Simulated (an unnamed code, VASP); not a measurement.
# Two plane-wave programs on Ir

```
Ir
1.0
     0.00000    1.90609    1.90609
     1.90609    0.00000    1.90609
     1.90609    1.90609    0.00000
Ir
1
Direct
  0.00000 0.00000 0.00000
```

Alike in both runs: task single point; functional LDA; k mesh 5 × 5 × 5; occupations fermi-dirac, width 0.1 eV; no spin polarisation.

|  | VASP | unnamed code |
| --- | --- | --- |
| version | VASP 6.6.1 | unnamed code |
| potentials or method | VASP PAW LDA potentials, release 64 (Ir), cutoff 520 eV | plane waves (420 eV) with PAW, scalar-relativistic |
| valence electrons in the cell | 9 | 17 |

The unnamed code gave:

- pressure (GPa): 4.9

What did VASP give for the same quantities?

Pressure (GPa): 7.4.

LDA's correlation is that of Perdew and Zunger in VASP and of Perdew and Wang (1992) in the unnamed code. VASP's potentials hold 9 valence electrons a cell and the unnamed code's 17, so a difference there can come from the potentials and not from the codes.

The k mesh is coarse, so the values compare programs but aren't converged. Neither program's run includes spin-orbit coupling.

How long it took:

- unnamed code: 0.27 s of wall time on 2 threads of an Arm Neoverse V2, started by `dft run input.yaml --threads 2 --pin off --max-ram 5120MiB --backend cpu --events-out ev --progress --plain --runs-dir out`.

Each run was timed once on a host shared with other jobs, which can slow it. A run may also have computed things that aren't shown. The unnamed code was a development build. These times show the scale of the cost.
